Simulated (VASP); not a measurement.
A run of VASP 6.6.1 is set up as follows.

The input INCAR:

```
PREC = Accurate
ENCUT = 600
EDIFF = 1E-6
ISMEAR = 0
SIGMA = 0.01
LREAL = F
LASPH = T
NELM = 120
ALGO = Normal
ISIF = 2
LWAVE = F
LCHARG = F
GGA = CA
NBANDS = 16
GGA_COMPAT = F
```

File KPOINTS:

```
regular mesh
0
Gamma
  2 2 2
```

The input POSCAR:

```
Mg2TeS
1.0
    4.2996756773      0.0000000000      0.0000000000
    0.0000000000      4.2996756773      0.0000000000
    0.0000000000      0.0000000000      6.0079188927
S Mg Te
1 2 1
Direct
    0.0000000000      0.0000000000      0.0000000000
    0.0000000000      0.5000000000      0.7855432514
    0.5000000000      0.0000000000      0.2144567486
    0.5000000000      0.5000000000      0.5000000000
```

Potentials or basis: VASP PAW LDA potentials, release 64 (S, Mg, Te).

Run with:

```bash
$ cat potpaw_LDA.64/S/POTCAR potpaw_LDA.64/Mg/POTCAR potpaw_LDA.64/Te/POTCAR > POTCAR
$ mpirun -np 1 vasp_std > vasp.out
```

Problem. Predict the largest force.

Solution. 0.024 eV/Å.

Problem. Predict the band gap on the k mesh.

Solution. 1.45 eV (least direct gap 1.53 eV).

Problem. Predict the pressure.

Solution. -0.8 GPa.

Stress tensor (GPa, compression positive):
```
 0.30  0.00  0.00
 0.00  0.30  0.00
 0.00  0.00 -3.15
```

Caveat: the k points lie up to 0.73 Å⁻¹ apart; spin-orbit coupling is left out, which moves the levels of the heavy elements. A k mesh can miss the band edges.

Timing: the LDA single point behind this (4 atoms in its input) took 25 s on one MPI rank of Intel Xeon 8481C. The host was shared with other jobs.
